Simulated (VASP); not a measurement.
# SiC: relaxation of shape and atoms at fixed volume with r2SCAN

The system is SiC.

```xyz
8
Lattice="2.9498 0.0000 0.0000 -1.4749 2.5546 0.0000 0.0000 0.0000 9.6521" Properties=species:S:1:pos:R:3 pbc="T T T"
Si    1.4749    0.8515    9.0516
Si    0.0000    1.7031    4.2255
Si    0.0000    0.0000    6.6404
Si    0.0000    0.0000    1.8143
C     1.4749    0.8515    7.2372
C     0.0000    1.7031    2.4112
C     0.0000    0.0000    4.8303
C     0.0000    0.0000    0.0042
```

* Program: VASP 6.6.1
* Task: relaxation of shape and atoms at fixed volume
* Functional: r2SCAN
* Potentials or basis: VASP PAW PBE potentials, release 64 (Si, C)
* Cutoff: 600 eV
* k mesh: 12 × 12 × 4
* Occupations: gaussian, width 0.02 eV
* Spin: no spin polarisation
* Dipole correction: no
* Further INCAR settings: ALGO = Normal; EDIFF = 1e-06; IBRION = 2; EDIFFG = -0.01; NSW = 50; ISIF = 4

The energy gained by relaxing is 0.0 meV/atom. The ionic steps are 3, the pressure after relaxing is 36.6 GPa and the largest force after relaxing is 0.004 eV/Å. The band gap on the k mesh is 2.66 eV (least direct gap 3.86 eV).

Forces on the atoms (eV/Å):
```
Si   0.000  0.000  0.002
Si   0.000  0.000  0.002
Si   0.000  0.000  0.004
Si   0.000  0.000  0.004
C    0.000  0.000 -0.003
C    0.000  0.000 -0.003
C    0.000  0.000 -0.003
C    0.000  0.000 -0.003
```

Final structure:
```yaml
crystal:
  lattice:
    - [2.95001, 0.00000, 0.00000]
    - [-1.47500, 2.55478, 0.00000]
    - [0.00000, 0.00000, 9.65098]
  atoms:
    - { symbol: Si, position: [0.66667, 0.33333, 0.93776] }
    - { symbol: Si, position: [0.33333, 0.66667, 0.43776] }
    - { symbol: Si, position: [0.00000, 0.00000, 0.68798] }
    - { symbol: Si, position: [0.00000, 0.00000, 0.18798] }
    - { symbol: C, position: [0.66667, 0.33333, 0.74982] }
    - { symbol: C, position: [0.33333, 0.66667, 0.24982] }
    - { symbol: C, position: [0.00000, 0.00000, 0.50044] }
    - { symbol: C, position: [0.00000, 0.00000, 0.00044] }
```

Levels at points of the mesh, in eV from the valence-band top:
```tsv
k point	band 13	band 14	band 15	band 16	band 17	band 18	band 19	band 20
(0.00, 0.00, 0.00)	-0.62	-0.05	0.00	0.00	6.89	7.46	8.16	8.20
(0.50, 0.00, 0.00)	-2.64	-2.45	-1.72	-1.20	2.66	2.92	5.16	6.10
(0.00, 0.00, 0.50)	-0.22	-0.22	-0.22	-0.22	7.10	7.10	8.40	8.40
(0.50, 0.00, 0.50)	-2.75	-2.75	-1.70	-1.70	3.17	3.17	5.06	5.06
```

It took 5.1 min on 1 thread of Intel(R) Xeon(R) 6975P-C (Granite Rapids) (shared host), peak memory 0.26 GiB.

Caveat: the PAW data sets were made with another functional, which shifts forces and pressure a little. A k mesh can miss the band edges.
